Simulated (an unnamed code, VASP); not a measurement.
One calculation of MgCd3Te4, two programs

INCAR

```
PREC = Accurate
ENCUT = 600
EDIFF = 1E-7
ISMEAR = 0
SIGMA = 0.1
LREAL = F
LASPH = T
NELM = 100
ALGO = Normal
ISIF = 3
LWAVE = F
LCHARG = F
GGA = PE
IBRION = 2
NSW = 90
EDIFFG = -0.04
```

The input KPOINTS:

```
Automatic mesh
0
Gamma
  4 4 2
```

POSCAR

```
MgCd3Te4
1.0
    4.3151379500      0.0000000000      0.0000000000
    0.0000000000      4.3151379500      0.0000000000
    0.0000000000      0.0000000000     12.2050532300
Mg Cd Te
1 3 4
Direct
    0.0000000000      0.0000000000      0.0000000000
    0.5000000000      0.5000000000      0.2500000000
    0.0000000000      0.0000000000      0.5000000000
    0.5000000000      0.5000000000      0.7500000000
    0.5000000000      0.0000000000      0.1250000000
    0.0000000000      0.5000000000      0.3750000000
    0.5000000000      0.0000000000      0.6250000000
    0.0000000000      0.5000000000      0.8750000000
```

Input for the unnamed code:

```yaml
crystal:
  lattice:
    - [4.31513795, 0.0, 0.0]
    - [0.0, 4.31513795, 0.0]
    - [0.0, 0.0, 12.20505323]
  atoms:
    - { symbol: Mg, position: [0.0, 0.0, 0.0] }
    - { symbol: Cd, position: [0.5, 0.5, 0.25] }
    - { symbol: Cd, position: [0.0, 0.0, 0.5] }
    - { symbol: Cd, position: [0.5, 0.5, 0.75] }
    - { symbol: Te, position: [0.5, 0.0, 0.125] }
    - { symbol: Te, position: [0.0, 0.5, 0.375] }
    - { symbol: Te, position: [0.5, 0.0, 0.625] }
    - { symbol: Te, position: [0.0, 0.5, 0.875] }
basis:
  ecutwfc: 420
kpoints:
  mp_grid: { grid: [4, 4, 2] }
hamiltonian:
  xc: pbe
scf:
  occupations: { method: gaussian, width: 0.1 }
  lower_state_search: "off"
output:
  forces: true
  stress: true
  eigenvalues: true
relax:
  adjacent_minimum: "off"
  f_tol: 0.04
  max_steps: 70
  cell: { stress_tol: 0.4 }
```

Alike in both runs: task relaxation of cell and atoms; functional PBE; k mesh 4 × 4 × 2; occupations gaussian, width 0.1 eV; no spin polarisation.

|  | VASP | unnamed code |
| --- | --- | --- |
| version | VASP 6.6.1 | unnamed code |
| potentials or method | VASP PAW PBE potentials, release 64 (Mg, Cd, Te) | scalar-relativistic, plane waves, PAW |
| plane-wave cutoff (eV) | 600 | 420 |
| valence electrons in the cell | 62 | 134 |

The unnamed code gave:

```
gap on the k mesh at the Fermi level, each at its own relaxed structure (eV)  : 0.97
relaxed volume (Å³/atom)                                                      : 35.65
relaxed length of the cell vector where the two differ most in proportion (Å) : 4.673
```

Task: Which values does VASP return?

Result: gap on the k mesh at the Fermi level, each at its own relaxed structure (eV): 0.95; relaxed volume (Å³/atom): 35.90; relaxed length of the cell vector where the two differ most in proportion (Å): 4.689.

VASP's potentials hold 62 valence electrons a cell and the unnamed code's 134, so a difference there can come from the potentials and not from the codes.

Spin-orbit coupling is off throughout. Noted on VASP's run: the volume moved by over 15 %.

Time and hardware:

|  | unnamed code | VASP |
| --- | --- | --- |
| wall time | 80 s | not given |
| run on | 1 thread | 1 core |
| processor | Intel Xeon Platinum 8375C (Ice Lake) | AMD EPYC 9R14 (Zen 4) |
| launch command | `dft run input.yaml --threads 1 --pin off --max-ram 2560MiB --backend cpu --events-out ev --progress --plain --runs-dir out` | `mpirun -np 1 vasp_std > vasp.out` |

Each time is that of a single run on a shared host, so it is rough. The unnamed code's time covers its whole relaxation, of 5 steps. The unnamed code was a development build.
